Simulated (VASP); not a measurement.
# Hf (P6_3/mmc) in VASP: single point with PBEsol

Aim: the single point of Hf with PBEsol.

All numbers are computed with VASP 6.6.1; they aren't measurements. Logs are shortened: lines on timing, memory, paths and dates and some standing lists are left out, and cuts for length are marked.

## Step 1: The cell of the first run

Symmetry: P6_3/mmc, No. 194, hexagonal system. Conventional cell: a = 3.188 Å, b = 3.188 Å, c = 4.969 Å, α = 90.00°, β = 90.00°, γ = 120.00°. Within 4.1 Å of Hf (site symmetry -6m2) lie 12 Hf at 3.09 to 3.19 Å.

## Step 2: Single point, PBEsol

INCAR reads:

```
SYSTEM = Hf
PREC = Accurate ; ENCUT = 500
EDIFF = 1E-6 ; ISMEAR = 0
SIGMA = 0.1 ; LREAL = .False.
LASPH = .True. ; NELM = 120
ALGO = Normal ; ISIF = 2
LWAVE = .False. ; LCHARG = .True.
GGA = PS ; LELF = .True.
LVHAR = .True. ; NBANDS = 17
GGA_COMPAT = .False.
```

KPOINTS reads:

```
regular mesh
0
Gamma
  12 12 7
  0 0 0
```

POSCAR reads:

```
Hf
1.0
    3.1881999938      0.0000000000      0.0000000000
   -1.5940999969      2.7610621870      0.0000000000
    0.0000000000      0.0000000000      4.9693125606
Hf
2
Direct
    0.3333333333      0.6666666667      0.2500000000
    0.6666666667      0.3333333333      0.7500000000
```

Potentials or basis: VASP PAW PBE potentials, release 64 (Hf_pv).

Run with:

```sh
$ cat potpaw_PBE.64/Hf_pv/POTCAR > POTCAR
$ mpirun -np 1 vasp_std > vasp.out
```

OUTCAR:

```text
SYSTEM = Hf
   PREC = Accurate
   ENCUT = 500
   EDIFF = 1E-6
   ISMEAR = 0
   LREAL = .False.
   LASPH = .True.
   NELM = 120
   ISIF = 2
   GGA = PS

 ion  position               nearest neighbor table
   1  0.333  0.667  0.250-   2 3.09   2 3.09   2 3.09   2 3.09   2 3.09   2 3.09
   2  0.667  0.333  0.750-   1 3.09   1 3.09   1 3.09   1 3.09   1 3.09   1 3.09

  LATTYP: Found a hexagonal cell.
 ALAT       =     3.1881999938
 C/A-ratio  =     1.5586577286

  Lattice vectors:

 A1 = (   3.1881999938,   0.0000000000,   0.0000000000)
 A2 = (  -1.5940999969,   2.7610621870,   0.0000000000)
 A3 = (   0.0000000000,   0.0000000000,   4.9693125606)

Analysis of symmetry for initial positions (statically):
=====================================================================
 Subroutine PRICEL returns:
 Original cell was already a primitive cell.

 Routine SETGRP: Setting up the symmetry group for a
 hexagonal supercell.

 Subroutine GETGRP returns: Found 24 space group operations
 (whereof 12 operations were pure point group operations)
 out of a pool of 24 trial point group operations.

The static configuration has the point symmetry D_3d.
 The point group associated with its full space group is D_6h.

Analysis of symmetry for dynamics (positions and initial velocities):
=====================================================================
 Subroutine PRICEL returns:
 Original cell was already a primitive cell.

 Routine SETGRP: Setting up the symmetry group for a
 hexagonal supercell.

 Subroutine GETGRP returns: Found 24 space group operations
 (whereof 12 operations were pure point group operations)
 out of a pool of 24 trial point group operations.

The dynamic configuration has the point symmetry D_3d.
 The point group associated with its full space group is D_6h.

 Subroutine INISYM returns: Found 24 space group operations
 (whereof 12 operations are pure point group operations),
 and found     1 'primitive' translations

----------------------------------------------------------------------------------------

                                     Primitive cell

  volume of cell :      43.7440

  direct lattice vectors                    reciprocal lattice vectors
     3.188199994  0.000000000  0.000000000     0.313656609  0.181089728  0.000000000
    -1.594099997  2.761062187  0.000000000     0.000000000  0.362179456  0.000000000
     0.000000000  0.000000000  4.969312561     0.000000000  0.000000000  0.201235078

  length of vectors
[... 83 lines left out ...]
   LREAL  =      F    real-space projection
   EDIFFG = 0.1E-04   stopping-criterion for IOM
   NSW    =      0    number of steps for IOM
   IBRION =     -1    ionic relax: 0-MD 1-quasi-New 2-CG
   NFREE  =      0    steps in history (QN), initial steepest desc. (CG)
   ISIF   =      2    stress and relaxation
   ISYM   =      2    0-nonsym 1-usesym 2-fastsym
   POTIM  = 0.5000    time-step for ionic-motion
   TEBEG  =    0.0;   TEEND  =   0.0 temperature during run
   PSTRESS=    0.0 pullay stress
   NELECT =      20.0000    total number of electrons
   NUPDOWN=      -1.0000    fix difference up-down
   EMIN   =  10.00;   EMAX   =-10.00  energy-range for DOS
   EFERMI =   0.00;   METHOD = LEGACY
   ISMEAR =     0;   SIGMA  =   0.10  broadening in eV -4-tet -1-fermi 0-gaus
   EFERMI_NEDOS =   21; number of points for ismear=-14 and -15
   IALGO  =     38    algorithm
   IMIX   =      4    mixing-type and parameters
     AMIX     =   0.40;   BMIX     =  1.00
     AMIX_MAG =   1.60;   BMIX_MAG =  1.00
  volume/ion in A,a.u.               =      21.87       147.60
  Fermi-wavevector in a.u.,A,eV,Ry     =   1.261185  2.383294 21.641259  1.590588
  Thomas-Fermi vector in A             =   2.394657
   LORBIT       =      0    0 simple, 1 ext, 2 COOP (PROOUT), +10 PAW based schemes
   GGA     = PS    functional components
   LHFCALC =     F    Hartree Fock is set to
   AEXX    =    0.0000 exact exchange contribution
   IVDW    =     0    specifies the selected vdW correction
   LEPSILON=     F    determine dielectric tensor
   LRPA    =     F    only Hartree local field effects (RPA)
 non-spin polarized calculation
 Gauss-broadening in eV      SIGMA  =   0.10
  energy-cutoff  :      500.00
  volume of cell :       43.74
 maximum number of plane-waves:      1126
 NGX is ok and might be reduce to    24

 number of electron      20.0000003 magnetization

 Free energy of the ion-electron system (eV)
  ---------------------------------------------------
  ext. energy  EPLUGINS =         0.00000000
  ---------------------------------------------------
  free energy    TOTEN  =       -21.00355657 eV

  energy without entropy =      -20.99568198  energy(sigma->0) =      -20.99961927

 E-fermi :   4.9259     XC(G=0): -11.4947

 val. band max:        4.8993384391   @ k =   0.3333   0.2500   0.2857
 cond. band min:       4.9368932208   @ k =   0.3333   0.3333   0.2857
 fundamental gap:      0.0375547817
 Fermi energy:         4.9259077329

 k-point     1 :       0.0000    0.0000    0.0000
  band No.  band energies     occupation
      1     -26.1203      2.00000
      2     -25.3159      2.00000
      3     -25.3159      2.00000
      4     -25.1665      2.00000
      5     -25.1665      2.00000
      6     -25.1496      2.00000
[... 457 lines left out ...]
      4     -25.4475      2.00000
      5     -25.2924      2.00000
      6     -25.2418      2.00000
[... 9 lines left out ...]
     16       9.4476      0.00000
     17      11.2920      0.00000

 [... further k-points ...]

------------------------ aborting loop because EDIFF is reached ----------------------------------------

  FORCE on cell =-STRESS in cart. coord.  units (eV):
  Direction    XX          YY          ZZ          XY          YZ          ZX
  --------------------------------------------------------------------------------------
  -------------------------------------------------------------------------------------
  Total       -0.6001424     -0.6001424     -0.1279332      0.0000000     -0.0000000      0.0000000
  in kB      -21.9809675    -21.9809675     -4.6857138      0.0000000     -0.0000000      0.0000000
  external PRESSURE =     -16.2158829 kB  Pullay stress =       0.0000000 kB

 VOLUME and BASIS-vectors are now :
 -----------------------------------------------------------------------------
  energy-cutoff  :      500.00
  volume of cell :       43.74
      direct lattice vectors                 reciprocal lattice vectors
     3.188199994  0.000000000  0.000000000     0.313656609  0.181089728  0.000000000
    -1.594099997  2.761062187  0.000000000     0.000000000  0.362179456  0.000000000
     0.000000000  0.000000000  4.969312561     0.000000000  0.000000000  0.201235078

 POSITION                                       TOTAL-FORCE (eV/Angst)
 -----------------------------------------------------------------------------------
     -0.00000      1.84071      1.24233         0.000000      0.000000      0.000000
      1.59410      0.92035      3.72698        -0.000000     -0.000000      0.000000
 -----------------------------------------------------------------------------------
    total drift:                               -0.000000      0.000000     -0.000000

  FREE ENERGIE OF THE ION-ELECTRON SYSTEM (eV)
  ---------------------------------------------------
  free  energy   TOTEN  =       -21.0035565662 eV

  energy  without entropy=      -20.9956819781  energy(sigma->0) =      -20.99961927
```

It took 23 s on 1 thread of Intel Xeon 8481C, shared host; peak memory 0.18 GiB.

Results:

```yaml
Free_energy: -21.0036 eV
Pressure: -1.6 GPa
Band_gap_on_the_k_mesh: zero (bands 10 and 11 overlap by 1.42 eV)
```

Levels at points of the mesh, in eV from the Fermi level:
```
           k point  band 7  band 8  band 9  band 10  band 11  band 12  band 13  band 14
(0.00, 0.00, 0.00)   -7.47   -3.76    0.87     1.13     1.13     1.59     2.01     2.01
(0.50, 0.00, 0.00)   -3.42   -2.85   -2.28    -0.82     0.66     0.97     1.79     5.91
```

Caveat: the PAW data sets were made with another functional, which shifts forces and pressure a little; spin-orbit coupling is left out, which moves the levels of the heavy elements.

The gap in the log of VASP goes by the Fermi energy; the results here count the filled bands.